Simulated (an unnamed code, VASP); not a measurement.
## One calculation of TaO3, two programs

```
CELL_PARAMETERS angstrom
3.02906 0.00000 0.00000
-1.51453 2.62325 0.00000
0.00000 0.00000 19.25359
ATOMIC_POSITIONS crystal
Ta 0.00000 0.00000 0.26628
O 0.33333 0.66667 0.32480
O 0.66667 0.33333 0.20775
O 0.77778 0.22222 0.48425
```

Alike in both runs: task single point; functional PBE; dispersion D3(BJ); k mesh 9 × 9 × 1; occupations gaussian, width 0.1 eV; collinear spin.

```csv
,VASP,unnamed code
version,VASP 6.6.1,unnamed code
potentials or method,"VASP PAW PBE potentials, release 64 (Ta_pv, O)","scalar-relativistic, plane waves, PAW"
plane-wave cutoff (eV),520,420
valence electrons in the cell,29,31
```

The unnamed code gave:

- gap on the k mesh at the Fermi level (eV): none
- rms of the force components (eV/Å): 0.147
- net moment per atom (μB): 0.48
- size of the moment on the site where the two differ most (μB): 1.92

Estimate VASP's values.

gap on the k mesh at the Fermi level (eV): none; rms of the force components (eV/Å): 0.117; net moment per atom (μB): 0.48; size of the moment on the site where the two differ most (μB): 1.57.

Site moments also hang on the region over which each program counts them. Atom by atom the forces differ by 0.040 eV/Å (rms over components). A gap of «none» marks a metal or a gap that the smearing closes. VASP's potentials hold 29 valence electrons a cell and the unnamed code's 31, so a difference there can come from the potentials and not from the codes. The unnamed code's warnings: xc potential rough in thin density.

Neither program's run includes spin-orbit coupling.

Run times:

- unnamed code: 18 s of wall time on 1 thread of an Intel Xeon 6975P-C (Granite Rapids), started by `dft run input.yaml --threads 1 --pin off --max-ram 3072MiB --backend cpu --events-out ev --progress --plain --runs-dir out`.

Each run was timed once on a shared host, so it is rough. A run may also have computed things that aren't shown. The unnamed code was a development build. These times show the scale of the cost.
